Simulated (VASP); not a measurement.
MgO: single point with PBE

MgO, a slab with vacuum:

```
Mg O
1.0
     3.37022    0.00000    0.00000
    -1.68511    2.91870    0.00000
     0.00000    0.00000   18.00000
Mg O
1 1
Direct
  0.33333 0.66667 0.50000
  0.66667 0.33333 0.50000
```

```json
{"Program": "VASP 6.6.1", "Task": "single point", "Functional": "PBE", "Potentials or basis": "VASP PAW PBE potentials, release 64 (Mg, O)", "Cutoff": "520 eV", "k mesh": "6 × 6 × 1", "Occupations": "gaussian, width 0.1 eV", "Spin": "no spin polarisation", "Dipole correction": "yes", "Further INCAR settings": "ALGO = Normal; EDIFF = 1e-06; NBANDS = 11; NELMDL = -8"}
```

The band gap on the k mesh is 3.20 eV (least direct gap 3.58 eV).

Levels at points of the mesh, in eV from the valence-band top:
| k point | band 1 | band 2 | band 3 | band 4 | band 5 | band 6 | band 7 | band 8 |
| --- | --- | --- | --- | --- | --- | --- | --- | --- |
| (0.00, 0.00, 0.00) | -15.28 | -0.89 | -0.38 | -0.38 | 3.20 | 4.96 | 5.52 | 6.54 |
| (0.50, 0.00, 0.00) | -14.92 | -2.28 | -0.61 | -0.10 | 7.31 | 7.43 | 8.03 | 9.13 |

Wall time 62 s on 1 thread of Intel Xeon 8259CL, on a shared host, peak memory 0.31 GiB.
